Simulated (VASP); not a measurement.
# PtSeS: single point with PBE+D3(BJ)

System: PtSeS, a slab with vacuum.

```xyz
3
Lattice="3.5469 0.0000 0.0000 -1.7734 3.0717 0.0000 0.0000 0.0000 32.0000" Properties=species:S:1:pos:R:3 pbc="T T T"
Pt    0.0000    0.0000   16.0957
S     0.0000    2.0478   17.3878
Se    0.0000    2.0478   14.5165
```

This cell differs from its parent crystal: biaxial strain +0.020, then relaxed in part.

```
Program                : VASP 6.6.1
Task                   : single point
Functional             : PBE
Dispersion             : D3(BJ)
Potentials or basis    : VASP PAW PBE potentials, release 64 (Pt, S, Se)
Cutoff                 : 400 eV
k mesh                 : 15 × 15 × 1
Occupations            : gaussian, width 0.1 eV
Spin                   : no spin polarisation
Dipole correction      : yes
Further INCAR settings : ALGO = Normal; EDIFF = 1e-06; NBANDS = 18; NELMDL = -8
```

```
Largest force              : 0.040 eV/Å
Band gap on the k mesh     : zero (bands 11 and 12 overlap by 0.59 eV)
Dispersion energy per atom : -0.290 eV
```

Forces in eV/Å, atoms in the order of the input:
```
Pt   0.000  0.000  0.032
S    0.000  0.000 -0.040
Se   0.000  0.000  0.008
```

Levels at points of the mesh, in eV from the Fermi level:
```csv
k point,band 8,band 9,band 10,band 11,band 12,band 13,band 14,band 15
"(0.00, 0.00, 0.00)",-2.75,-1.43,0.43,0.43,0.74,0.74,2.78,4.27
```

It took 2.5 min on 1 thread of Intel Xeon 8481C, on a shared host, peak memory 0.42 GiB.

Caveat: the cell differs from its parent crystal (biaxial strain +0.020, then relaxed in part); spin-orbit coupling is left out, which moves the levels of the heavy elements.
